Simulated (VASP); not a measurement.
A run of VASP 6.6.1 is set up as follows.

File INCAR:

```
SYSTEM = Si2W
ALGO = Normal ; EDIFF = 1E-7
ENCUT = 520 ; GGA = PS
ISIF = 2 ; ISMEAR = -1
LASPH = .True. ; LCHARG = .False.
LREAL = .False. ; LWAVE = .False.
NBANDS = 18 ; NELM = 100
PREC = Accurate ; SIGMA = 0.03
```

KPOINTS

```
k-points
0
Gamma
  18 18 18
  0 0 0
```

File POSCAR:

```
Si2W
1.0
   -1.6271340025      1.6271340025      3.9918480510
    1.6271340025     -1.6271340025      3.9918480510
    1.6271340025      1.6271340025     -3.9918480510
Si W
2 1
Direct
    0.3330000000      0.3330000000      0.0000000000
    0.6670000000      0.6670000000      0.0000000000
    0.0000000000      0.0000000000      0.0000000000
```

Potentials or basis: VASP PAW PBE potentials, release 64 (Si, W_sv).

Run with:

```bash
$ cat potpaw_PBE.64/Si/POTCAR potpaw_PBE.64/W_sv/POTCAR > POTCAR
$ mpirun -np 1 vasp_std > vasp.out
```

(1) Estimate the pressure.

(2) Predict the largest force.

## Answers

(1) -11.2 GPa.

(2) 0.346 eV/Å.

Caveat: the cell stands under tension; the PAW data sets were made with another functional, which shifts forces and pressure a little.

The PBEsol single point behind this (3 atoms in its input) took 6.6 min of wall time on one MPI rank of Intel Xeon 8481C. The host was shared with other jobs.
